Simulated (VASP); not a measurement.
Wanted: the native input for a VASP 6.6.1 run.

| Quantity | Value |
| --- | --- |
| Task | single point |
| Functional | PBE |
| Dispersion | D3(BJ) |
| Potentials or basis | VASP PAW PBE potentials, release 64 (Si) |
| Cutoff | 520 eV |
| k mesh | 2 × 2 × 2 |
| Occupations | gaussian, width 0.02 eV |
| Spin | no spin polarisation |
| Dipole correction | no |
| Further INCAR settings | LREAL = Auto; ALGO = Normal; EDIFF = 1e-07; NBANDS = 48 |

The structure of Si (a cell with a defect) lies in POSCAR:

```
Si
1.0
    0.0000000000      5.4300000000      5.4300000000
    5.4300000000      0.0000000000      5.4300000000
    5.4300000000      5.4300000000      0.0000000000
Si
17
Direct
    0.0013354512     -0.0067407919      0.0026988029
    0.1274927256      0.1218938306      0.1280805709
   -0.0014557090      0.0001509208      0.5006477901
    0.1274946593      0.1218948435      0.6225239411
    0.0017719153      0.5019860958      0.0022231123
    0.1245546041      0.6246479742      0.1253908840
    0.0017738490      0.5019898711      0.4940025783
    0.1276731123      0.6278386740      0.6222395948
    0.4997814917      0.0000829650     -0.0012061694
    0.6211010129      0.1212492634      0.1288231123
    0.4997834254      0.0000871087      0.5013351750
    0.6247661142      0.1248942910      0.6251686924
    0.4931508287      0.5014992634      0.0026697974
    0.6216584715      0.6277313996      0.1281452118
    0.4999228361      0.4986377532      0.5007141805
    0.6216572744      0.6277359116      0.6224534070
    0.8743011050      0.3745686924      0.8755567219
```

These files were run (other wordings do the same):

INCAR

```
SYSTEM = Si
PREC = Accurate
ENCUT = 520
EDIFF = 1E-7
ISMEAR = 0
SIGMA = 0.02
LREAL = Auto
LASPH = .TRUE.
NELM = 100
ALGO = Normal
ISIF = 2
LWAVE = .FALSE.
LCHARG = .FALSE.
GGA = PE
IVDW = 12
NBANDS = 48
```

KPOINTS

```
Automatic mesh
0
G
  2 2 2
  0 0 0
```

Potentials or basis: VASP PAW PBE potentials, release 64 (Si).

Launch:

```sh
$ cat potpaw_PBE.64/Si/POTCAR > POTCAR
$ mpirun -np 1 vasp_std > vasp.out
```

It gave:

```yaml
Pressure: 2.4 GPa
Largest_force: 0.017 eV/Å
Band_gap_on_the_k_mesh: zero (bands 34 and 35 overlap by 0.25 eV)
Dispersion_energy_per_atom: -0.332 eV
```

Caveat: the k points lie up to 0.50 Å⁻¹ apart.

Wall time 6.8 min on 1 thread of Intel Xeon 8259CL, with other jobs on the host, peak memory 0.45 GiB.
